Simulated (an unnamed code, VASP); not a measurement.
**Pt in VASP and in the unnamed code**

INCAR

```
  PREC = Accurate
  ENCUT = 520
  EDIFF = 1E-6
  ISMEAR = 1
  SIGMA = 1.0
  LREAL = F
  LASPH = T
  NELM = 60
  ALGO = Normal
  ISIF = 2
  LWAVE = F
  LCHARG = F
  NBANDS = 11
```

Contents of KPOINTS:

```
regular mesh
0
Gamma
  14 14 14
```

POSCAR

```
Pt
1.0
    0.0000000000      1.9474302061      1.9474302061
    1.9474302061      0.0000000000      1.9474302061
    1.9474302061      1.9474302061      0.0000000000
Pt
1
Direct
    0.0000000000      0.0000000000      0.0000000000
```

Input for the unnamed code:

```yaml
crystal:
  lattice:
    - [0.0, 1.9474302061, 1.9474302061]
    - [1.9474302061, 0.0, 1.9474302061]
    - [1.9474302061, 1.9474302061, 0.0]
  atoms:
    - { symbol: Pt, position: [0.0, 0.0, 0.0] }
hamiltonian:
  xc: lda
  pseudopotentials:
    kind: paw
    paw:
      Pt: "pseudopotentials/Pt.paw"
basis:
  ecutwfc: 420
  fft_grid_basis: typed
kpoints:
  mp_grid: { grid: [14, 14, 14], shift: [0, 0, 0] }
magnetization:
  spin_polarized: false
scf:
  occupations: { method: methfessel_paxton, width: 1.0 }
  lower_state_search: "off"
output:
  stress: true
  write_density: true
  write_potential: true
  elf: true
  volumetric_format: npy
```

Alike in both runs: task single point; functional LDA; k mesh 14 × 14 × 14; occupations methfessel-paxton of order 1, width 1 eV; no spin polarisation.

|  | VASP | unnamed code |
| --- | --- | --- |
| version | VASP 6.6.1 | unnamed code |
| potentials or method | VASP PAW LDA potentials, release 64 (Pt), cutoff 520 eV | plane waves (420 eV) with PAW, scalar-relativistic |
| valence electrons in the cell | 10 | 18 |

```csv
,VASP,unnamed code,unnamed code less VASP
pressure (GPa),1.1,0.3,-0.76
```

LDA's correlation is that of Perdew and Zunger in VASP and of Perdew and Wang (1992) in the unnamed code. VASP's potentials hold 10 valence electrons a cell and the unnamed code's 18, so a difference there can come from the potentials and not from the codes.

Spin-orbit coupling is off throughout.

Cost of the runs:

- unnamed code: 0.89 s of wall time on 2 threads of an Arm Neoverse V2, started by `dft run input.yaml --threads 2 --pin off --max-ram 5120MiB --backend cpu --events-out ev --progress --plain --runs-dir out`.

Each time is that of a single run on a shared host, so it is rough. A time includes anything else that the run computed. The unnamed code was a development build. These times show the scale of the cost.
